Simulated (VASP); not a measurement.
Ti, 3 atoms in the cell. Symmetry: P6/mmm, No. 191, hexagonal system. Conventional cell: a = 4.490 Å, b = 4.490 Å, c = 2.784 Å, α = 90.00°, β = 90.00°, γ = 120.00°. Within 3.4 Å of Ti (site symmetry -6m2) lie 11 Ti at 2.59 to 2.94 Å. Ti (site symmetry 6/mmm) has 14 Ti at 2.78 to 2.94 Å within 3.7 Å. This isn't the form of Ti at room conditions, which is hcp.

* Program: VASP 6.6.1
* Task: single point
* Functional: PBEsol
* Potentials or basis: VASP PAW PBE potentials, release 64 (Ti_sv)
* Cutoff: 550 eV
* k mesh: 7 × 7 × 9
* Occupations: fermi-dirac, width 0.05 eV
* Spin: no spin polarisation
* Dipole correction: no
* Second try: not_converged
* Further INCAR settings: ALGO = All; EDIFF = 1e-06; NBANDS = 25

Potentials or basis: VASP PAW PBE potentials, release 64 (Ti_sv).

Run with:

```console
$ cat potpaw_PBE.64/Ti_sv/POTCAR > POTCAR
$ mpirun -np 4 vasp_std > vasp.out
```

Hardware: 4 MPI ranks on AMD EPYC 7R43 64-Core Processor (Zen 3) (shared host).

Problem. How long does it take, and how much memory?

Solution. It took 70 s on 4 MPI ranks on AMD EPYC 7R43 64-Core Processor (Zen 3) (shared host), peak memory 0.2 GiB a rank. Counts: scf iterations 31, k points 40.
